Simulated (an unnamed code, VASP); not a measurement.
One calculation of Mo, two programs

File INCAR:

```
SYSTEM = Mo
  PREC = Accurate
  ENCUT = 520
  EDIFF = 1E-7
  ISMEAR = 1
  SIGMA = 0.2
  LREAL = .False.
  LASPH = .True.
  NELM = 100
  ALGO = Normal
  ISIF = 2
  LWAVE = .False.
  LCHARG = .False.
  GGA = CA
  NBANDS = 13
```

File KPOINTS:

```
regular mesh
0
Gamma
  14 14 14
  0 0 0
```

The input POSCAR:

```
Mo
1.0
   -1.5565618036      1.5565618036      1.5565618036
    1.5565618036     -1.5565618036      1.5565618036
    1.5565618036      1.5565618036     -1.5565618036
Mo
1
Direct
    0.0000000000      0.0000000000      0.0000000000
```

Input for the unnamed code:

```yaml
crystal:
  lattice:
    - [-1.5565618036, 1.5565618036, 1.5565618036]
    - [1.5565618036, -1.5565618036, 1.5565618036]
    - [1.5565618036, 1.5565618036, -1.5565618036]
  atoms:
    - { symbol: Mo, position: [0.0, 0.0, 0.0] }
hamiltonian:
  xc: lda
  pseudopotentials:
    kind: paw
    paw:
      Mo: "pseudopotentials/Mo.paw"
basis:
  ecutwfc: 420
  fft_grid_basis: typed
kpoints:
  mp_grid: { grid: [14, 14, 14], shift: [0, 0, 0] }
magnetization:
  spin_polarized: false
scf:
  occupations: { method: methfessel_paxton, width: 0.2 }
  lower_state_search: "off"
output:
  stress: true
```

Alike in both runs: task single point; functional LDA; k mesh 14 × 14 × 14; occupations methfessel-paxton of order 1, width 0.2 eV; no spin polarisation.

```csv
,VASP,unnamed code
version,VASP 6.6.1,unnamed code
potentials or method,"VASP PAW LDA potentials, release 64 (Mo_sv), cutoff 520 eV","plane waves (420 eV) with PAW, scalar-relativistic"
valence electrons in the cell,14,14
```

```csv
,VASP,unnamed code,unnamed code less VASP
pressure (GPa),1.4,0.2,-1.19
```

LDA's correlation is that of Perdew and Zunger in VASP and of Perdew and Wang (1992) in the unnamed code.

Run times:

|  | unnamed code | VASP |
| --- | --- | --- |
| wall time | 0.65 s | not given |
| run on | 2 threads | 1 core |
| processor | Arm Neoverse V1 | Intel Xeon Platinum 8259CL (Skylake/Cascade Lake) |
| launch command | `dft run input.yaml --threads 2 --pin off --max-ram 5120MiB --backend cpu --events-out ev --progress --plain --runs-dir out` | `mpirun -np 1 vasp_std > vasp.out` |

Each time is that of a single run on a shared host, so it is rough. A run may also have computed things that aren't shown. The unnamed code was a development build. These times show the scale of the cost.
